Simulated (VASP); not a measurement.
# GaN (F-43m) in VASP: elastic constants with PBE

Aim: the elastic constants of GaN with PBE.

All numbers are computed with VASP 6.6.1; they aren't measurements. Logs are shortened: lines on timing, memory, paths and dates and some standing lists are left out, and cuts for length are marked.

## 1. The cell of the first run

Symmetry: F-43m, No. 216, cubic system. Conventional cell: a = 4.507 Å, b = 4.507 Å, c = 4.507 Å, α = 90.00°, β = 90.00°, γ = 90.00°. Within 2.6 Å of Ga (site symmetry -43m) lie 4 N at 1.95 Å. Within 2.6 Å of N (site symmetry -43m) lie 4 Ga at 1.95 Å.

## 2. Elastic constants, PBE

INCAR reads:

```
PREC     = Accurate       # precision mode
ENCUT    = 600            # plane-wave cutoff, eV
EDIFF    = 1E-8           # SCF threshold, eV
ISMEAR   = -1             # smearing method
SIGMA    = 0.05           # smearing width, eV
LREAL    = False          # projectors in reciprocal space
LASPH    = True           # aspherical terms in the spheres
NELM     = 80             # most SCF steps
ALGO     = Normal         # electronic algorithm
ISIF     = 3              # what is computed and relaxed
LWAVE    = False          # write WAVECAR
LCHARG   = False          # write CHGCAR
GGA      = PE             # functional
NBANDS   = 16             # bands
IBRION   = 6              # ionic algorithm
NFREE    = 2            
POTIM    = 0.015          # step
NSW      = 1              # ionic steps
```

KPOINTS reads:

```
Automatic mesh
0
Gamma
  7 7 7
```

POSCAR reads:

```
GaN
1.0
    0.0000000000      2.2535006075      2.2535006075
    2.2535006075      0.0000000000      2.2535006075
    2.2535006075      2.2535006075      0.0000000000
Ga N
1 1
Direct
    0.0000000000      0.0000000000      0.0000000000
    0.2500000000      0.2500000000      0.2500000000
```

Potentials or basis: VASP PAW PBE potentials, release 64 (Ga_d, N).

Launch:

```sh
$ cat potpaw_PBE.64/Ga_d/POTCAR potpaw_PBE.64/N/POTCAR > POTCAR
$ mpirun -np 1 vasp_std > vasp.out
```

OUTCAR:

```text
PREC = Accurate
   ENCUT = 600
   EDIFF = 1E-8
   ISMEAR = -1
   LREAL = False
   LASPH = True
   NELM = 80
   ISIF = 3
   GGA = PE
   IBRION = 6
   NFREE = 2
   POTIM = 0.015
   NSW = 1

 ion  position               nearest neighbor table
   1  0.000  0.000  0.000-   2 1.95   2 1.95   2 1.95   2 1.95
   2  0.250  0.250  0.250-   1 1.95   1 1.95   1 1.95   1 1.95

  LATTYP: Found a face centered cubic cell.
 ALAT       =     4.5070012150

  Lattice vectors:

 A1 = (   0.0000000000,   2.2535006075,   2.2535006075)
 A2 = (   2.2535006075,   0.0000000000,   2.2535006075)
 A3 = (   2.2535006075,   2.2535006075,   0.0000000000)

Analysis of symmetry for initial positions (statically):
=====================================================================
 Subroutine PRICEL returns:
 Original cell was already a primitive cell.

 Routine SETGRP: Setting up the symmetry group for a
 face centered cubic supercell.

 Subroutine GETGRP returns: Found 24 space group operations
 (whereof 24 operations were pure point group operations)
 out of a pool of 48 trial point group operations.

The static configuration has the point symmetry T_d .

Analysis of symmetry for dynamics (positions and initial velocities):
=====================================================================
 Subroutine PRICEL returns:
 Original cell was already a primitive cell.

 Routine SETGRP: Setting up the symmetry group for a
 face centered cubic supercell.

 Subroutine GETGRP returns: Found 24 space group operations
 (whereof 24 operations were pure point group operations)
 out of a pool of 48 trial point group operations.

The dynamic configuration has the point symmetry T_d .

 Subroutine INISYM returns: Found 24 space group operations
 (whereof 24 operations are pure point group operations),
 and found     1 'primitive' translations

----------------------------------------------------------------------------------------

                                     Primitive cell

  volume of cell :      22.8877

  direct lattice vectors                    reciprocal lattice vectors
     0.000000000  2.253500607  2.253500607    -0.221877020  0.221877020  0.221877020
     2.253500607  0.000000000  2.253500607     0.221877020 -0.221877020  0.221877020
     2.253500607  2.253500607  0.000000000     0.221877020  0.221877020 -0.221877020

  length of vectors
     3.186931122  3.186931122  3.186931122     0.384302272  0.384302272  0.384302272

  position of ions in fractional coordinates (direct lattice)
     0.000000000  0.000000000  0.000000000
     0.250000000  0.250000000  0.250000000

  ion indices of the primitive-cell ions
   primitive index   ion index
                 1           1
                 2           2

----------------------------------------------------------------------------------------

 KPOINTS: Automatic mesh

Automatic generation of k-mesh.
 Grid dimensions read from file:
 generate k-points for:    7    7    7

 Generating k-lattice:

  Cartesian coordinates                     Fractional coordinates (reciprocal lattice)
    -0.031696717  0.031696717  0.031696717     0.142857143  0.000000000  0.000000000
     0.031696717 -0.031696717  0.031696717     0.000000000  0.142857143  0.000000000
[... 93 lines left out ...]

 number of electron      18.0000005 magnetization

 Free energy of the ion-electron system (eV)
  ---------------------------------------------------
  ext. energy  EPLUGINS =         0.00000000
  ---------------------------------------------------
  free energy    TOTEN  =       -12.14325144 eV

  energy without entropy =      -12.14325144  energy(sigma->0) =      -12.14325144

------------------------ aborting loop because EDIFF is reached ----------------------------------------

  FORCE on cell =-STRESS in cart. coord.  units (eV):
  Direction    XX          YY          ZZ          XY          YZ          ZX
  --------------------------------------------------------------------------------------
  -------------------------------------------------------------------------------------
  Total        0.7009833      0.7009833      0.7009833      0.0000000      0.0000000      0.0000000
  in kB       49.0699068     49.0699068     49.0699068      0.0000000      0.0000000      0.0000000
  external PRESSURE =      49.0699068 kB  Pullay stress =       0.0000000 kB
[... 89 lines left out ...]
  FREE ENERGIE OF THE ION-ELECTRON SYSTEM (eV)
  ---------------------------------------------------
  free  energy   TOTEN  =       -12.1283438114 eV

  energy  without entropy=      -12.1283438112  energy(sigma->0) =      -12.12834381

[... ionic steps 4 to 14 ...]

--------------------------------------- Ionic step       15  -------------------------------------------

 number of electron      18.0000002 magnetization

------------------------ aborting loop because EDIFF is reached ----------------------------------------
[... 67 lines left out ...]
--------------------------------------- Ionic step       17  -------------------------------------------

 number of electron      18.0000005 magnetization

 Free energy of the ion-electron system (eV)
  ---------------------------------------------------
  ext. energy  EPLUGINS =         0.00000000
  ---------------------------------------------------
  free energy    TOTEN  =       -12.14187365 eV

  energy without entropy =      -12.14187365  energy(sigma->0) =      -12.14187365

 E-fermi :   6.1821     XC(G=0): -11.6665

 val. band max:        5.3117576541   @ k =   0.0000   0.0000   0.0000
 cond. band min:       7.0067319176   @ k =   0.0000   0.0000   0.0000
 fundamental gap:      1.6949742635
 Fermi energy:         6.1820917616

 k-point     1 :       0.0000    0.0000    0.0000
  band No.  band energies     occupation
      1     -10.6526      2.00000
      2      -8.1658      2.00000
      3      -8.1605      2.00000
      4      -8.1565      2.00000
      5      -7.8415      2.00000
      6      -7.8413      2.00000
[... 433 lines left out ...]
      3      -8.1051      2.00000
      4      -8.0813      2.00000
      5      -7.8556      2.00000
      6      -7.8269      2.00000
[... 8 lines left out ...]
     15      25.4377      0.00000
     16      25.5203      0.00000

 [... further k-points ...]
[... 5 lines left out ...]
  --------------------------------------------------------------------------------------
  -------------------------------------------------------------------------------------
  Total        0.7012673      0.7056178      0.7056178      0.0000000      0.1268448      0.0000000
  in kB       49.0897837     49.3943272     49.3943272      0.0000000      8.8793273      0.0000000
  external PRESSURE =      49.2928127 kB  Pullay stress =       0.0000000 kB
[... 17 lines left out ...]
  FREE ENERGIE OF THE ION-ELECTRON SYSTEM (eV)
  ---------------------------------------------------
  free  energy   TOTEN  =       -12.1418736490 eV

  energy  without entropy=      -12.1418736484  energy(sigma->0) =      -12.14187365

 INTERNAL STRAIN TENSORS FROM STRAINED CELLS
 ============================================

 INTERNAL STRAIN TENSOR FOR ION    1 for displacements in x,y,z  (eV/Angst):
          X           Y           Z          XY          YZ          ZX
  --------------------------------------------------------------------------------
  x    -0.00000    -0.00000    -0.00000    -0.00000     8.46479    -0.00000
  y     0.00000    -0.00000    -0.00000    -0.00000     0.00000     8.46464
  z     0.00000    -0.00000     0.00000     8.46606    -0.00000    -0.00000

 INTERNAL STRAIN TENSORS FROM DISPLACED ATOMS
 ============================================

 INTERNAL STRAIN TENSOR FOR ION    1 for displacements in x,y,z  (eV/Angst):
          X           Y           Z          XY          YZ          ZX
  --------------------------------------------------------------------------------
  x     0.00000     0.00000     0.00000     0.00000     8.45840     0.00000
  y    -0.00000     0.00000    -0.00000     0.00000     0.00000     8.45840
  z     0.00000     0.00000     0.00000     8.45840     0.00000     0.00000

 INTERNAL STRAIN TENSOR FOR ION    2 for displacements in x,y,z  (eV/Angst):
          X           Y           Z          XY          YZ          ZX
  --------------------------------------------------------------------------------
  x    -0.00000     0.00000     0.00000     0.00000    -8.45757     0.00000
  y     0.00000     0.00000     0.00000     0.00000     0.00000    -8.45757
  z     0.00000     0.00000    -0.00000    -8.45757     0.00000     0.00000

 Eigenvectors and eigenvalues of the dynamical matrix
 ----------------------------------------------------

   1 f  =   16.020466 THz   100.659558 2PiTHz  534.385235 cm-1    66.255295 meV
             X         Y         Z           dx          dy          dz
      0.000000  0.000000  0.000000     0.000000    0.409094    0.000000
      1.126750  1.126750  1.126750     0.000000   -0.912492    0.000000
[... 21 lines left out ...]
   6 f/i=    0.002783 THz     0.017489 2PiTHz    0.092845 cm-1     0.011511 meV
             X         Y         Z           dx          dy          dz
      0.000000  0.000000  0.000000     0.000000    0.000000    0.912492
      1.126750  1.126750  1.126750     0.000000    0.000000    0.409094

--------------------------------------------------------------------------------------------------------

 ELASTIC MODULI CONTR FROM IONIC RELAXATION (kBar)
 Direction    XX          YY          ZZ          XY          YZ          ZX
 --------------------------------------------------------------------------------
 XX          -0.0000      0.0000      0.0000     -0.0000     -0.0000      0.0000
 YY           0.0000     -0.0000     -0.0000     -0.0000      0.0000     -0.0000
 ZZ           0.0000     -0.0000     -0.0000     -0.0000      0.0000      0.0000
 XY          -0.0000     -0.0000     -0.0000   -408.8582     -0.0000      0.0000
 YZ          -0.0000      0.0000      0.0000     -0.0000   -408.8582      0.0000
 ZX           0.0000     -0.0000      0.0000      0.0000      0.0000   -408.8582
 --------------------------------------------------------------------------------

 TOTAL ELASTIC MODULI (kBar)
 Direction    XX          YY          ZZ          XY          YZ          ZX
 --------------------------------------------------------------------------------
 XX        2653.4332   1455.7710   1455.7710     -0.0000     -0.0000      0.0000
 YY        1455.7710   2653.4332   1455.7710      0.0000      0.0000      0.0000
 ZZ        1455.7710   1455.7710   2653.4332      0.0000     -0.0000      0.0000
 XY          -0.0000      0.0000      0.0000   1504.5978     -0.0000      0.0000
 YZ          -0.0000      0.0000     -0.0000     -0.0000   1504.5978      0.0000
 ZX           0.0000      0.0000      0.0000      0.0000      0.0000   1504.5978
 --------------------------------------------------------------------------------
```

Wall time 4.3 min (1 thread of AMD EPYC 9R45 (Zen 5), shared host); peak memory 0.19 GiB.

Results:

```
Elastic constants C11, C12, C44                         : 270, 150, 150 GPa
Voigt bulk modulus                                      : 190 GPa
Highest phonon frequency at Γ, LO-TO splitting left out : 534 cm⁻¹
```

Phonon frequencies in cm⁻¹ (negative: imaginary):
```tsv
q point	frequencies
(0.000, 0.000, 0.000)	0 0 0 534 534 534
```

Elastic tensor in Voigt notation (GPa, in the Cartesian axes of the cell as first typed):
```
270 150 150   0   0   0
150 270 150   0   0   0
150 150 270   0   0   0
  0   0   0 150   0   0
  0   0   0   0 150   0
  0   0   0   0   0 150
```

Clamped-ion elastic tensor (GPa):
```
270 150 150   0   0   0
150 270 150   0   0   0
150 150 270   0   0   0
  0   0   0 191   0   0
  0   0   0   0 191   0
  0   0   0   0   0 191
```

Note on the elastic constants: the cell is under a pressure of 4.9 GPa, the mean of the first three numbers on OUTCAR's first "in kB" line. By convention, VASP's IBRION = 6 tables give the curvature of the energy in logarithmic strain, while the moduli and stability follow from the slopes of stress against strain. In a stressed cell the two differ by the pressure in the nine constants of the upper-left block (C11, C12, …, C33). So 4.9 GPa was added to those nine, and the others, such as C44, are unchanged. That makes C11 270 GPa in place of 265, and the Voigt bulk modulus 190 GPa in place of 185. The table in the OUTCAR excerpt is as VASP printed it.

Caveat: the cell is under stress, which shifts elastic constants.
